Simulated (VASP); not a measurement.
Al32O47 (a cell with a defect), 79 atoms in the cell. The cell holds a defect, 79 atoms: a = 10.361 Å, b = 10.361 Å, c = 10.361 Å, α = 55.29°, β = 55.29°, γ = 55.29°. 

```yaml
Program: VASP 6.6.1
Task: single point
Functional: PBE
Potentials_or_basis: VASP PAW PBE potentials, release 64 (Al, O)
Cutoff: 520 eV
k_mesh: 1 × 1 × 1
Occupations: gaussian, width 0.01 eV
Spin: no spin polarisation
Dipole_correction: no
Charge: 2
Further_INCAR_settings: LREAL = Auto; ALGO = Normal; EDIFF = 1e-06; NBANDS = 234; NELECT = 376.0
```

Potentials or basis: VASP PAW PBE potentials, release 64 (Al, O).

Command:

```console
$ cat potpaw_PBE.64/Al/POTCAR potpaw_PBE.64/O/POTCAR > POTCAR
$ mpirun -np 1 vasp_gam > vasp.out
```

Hardware: 1 thread of Intel Xeon 8259CL, on a shared host.

**Question.** How long does it take, and how much memory?

**Answer.** Run time: 12 min on 1 thread of Intel Xeon 8259CL, on a shared host, peak memory 0.92 GiB. Counts: scf iterations 17, k points 1.
